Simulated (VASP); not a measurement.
Set up this calculation in VASP 6.6.1, as the native input.

```
Task                   : single point
Functional             : PBEsol
Potentials or basis    : VASP PAW PBE potentials, release 64 (Au)
Cutoff                 : 520 eV
k mesh                 : 12 × 12 × 1
Occupations            : gaussian, width 0.1 eV
Spin                   : no spin polarisation
Dipole correction      : yes
Further INCAR settings : ALGO = Normal; EDIFF = 1e-06; NBANDS = 42
```

The structure of Au lies in POSCAR:

```
Au
1.0
    2.8876281861      0.0000000000      0.0000000000
   -1.4438140931      2.5007593659      0.0000000000
    0.0000000000      0.0000000000     26.7886927049
Au
6
Direct
    0.6666666667      0.3333333333      0.2801228357
    0.3333333333      0.6666666667      0.3690117310
    0.0000000000      0.0000000000      0.4563005927
    0.6666666667      0.3333333333      0.5436994118
    0.3333333333      0.6666666667      0.6309882717
    0.0000000000      0.0000000000      0.7198771570
```

One way to write it, as run:

INCAR

```
SYSTEM = Au
PREC = Accurate
ENCUT = 520
EDIFF = 1E-6
ISMEAR = 0
SIGMA = 0.1
LREAL = .False.
LASPH = .True.
NELM = 80
ALGO = Normal
ISIF = 2
LWAVE = .False.
LCHARG = .False.
LDIPOL = .True.
IDIPOL = 3
DIPOL = 0.5 0.5 0.500
GGA = PS
NBANDS = 42
```

KPOINTS

```
regular mesh
0
Gamma
  12 12 1
  0 0 0
```

Potentials or basis: VASP PAW PBE potentials, release 64 (Au).

The run is started by

```console
$ cat potpaw_PBE.64/Au/POTCAR > POTCAR
$ mpirun -np 1 vasp_std > vasp.out
```

It gave:

The largest force is 0.007 eV/Å. The band gap on the k mesh is zero (bands 33 and 34 overlap by 4.65 eV).

Caveat: the PAW data sets were made with another functional, which shifts forces and pressure a little; spin-orbit coupling is left out, which moves the levels of the heavy elements.

Wall time 2.3 min on 1 thread of Intel(R) Xeon(R) 6975P-C (Granite Rapids) (shared host), peak memory 0.38 GiB.
